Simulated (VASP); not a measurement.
Here is a VASP 6.6.1 calculation.

The input INCAR:

```
SYSTEM = TaC2
  PREC = Accurate
  ENCUT = 600
  EDIFF = 1E-6
  ISMEAR = 0
  SIGMA = 0.1
  LREAL = .FALSE.
  LASPH = .TRUE.
  NELM = 120
  ALGO = Normal
  ISIF = 2
  LWAVE = .FALSE.
  LCHARG = .FALSE.
  GGA = PE
  NBANDS = 16
  GGA_COMPAT = .FALSE.
```

Contents of KPOINTS:

```
Automatic mesh
0
G
  6 6 4
  0 0 0
```

Contents of POSCAR:

```
TaC2
1.0
    4.2102113450      0.0000000000      0.0000000000
    0.0000000000      4.2102113450      0.0000000000
    0.0000000000      0.0000000000      2.8356042082
Ta C
1 2
Direct
    0.0000000000      0.0000000000      0.5000000000
    0.0000000000      0.5000000000      0.5000000000
    0.5000000000      0.0000000000      0.5000000000
```

Potentials or basis: VASP PAW PBE potentials, release 64 (Ta_pv, C).

Run with:

```sh
$ cat potpaw_PBE.64/Ta_pv/POTCAR potpaw_PBE.64/C/POTCAR > POTCAR
$ mpirun -np 1 vasp_std > vasp.out
```

What does it give for the pressure?

0.1 GPa.

Estimate the band gap on the k mesh.

zero (an odd number of electrons rules out a gap without spin polarisation).

Stress tensor (GPa, compression positive):
```
0.20 0.00 0.00
0.00 0.20 0.00
0.00 0.00 0.03
```

Caveat: the k points lie up to 0.55 Å⁻¹ apart, too coarse for converged energies and pressures of a metal; spin-orbit coupling is left out, which moves the levels of the heavy elements; an odd number of electrons without spin polarisation forces a metal; a magnetic or distorted state may lie lower.

Run time: the PBE single point behind this (3 atoms in its input) took 22 s of wall time on one MPI rank of Intel Xeon 8481C. The host was shared with other jobs.
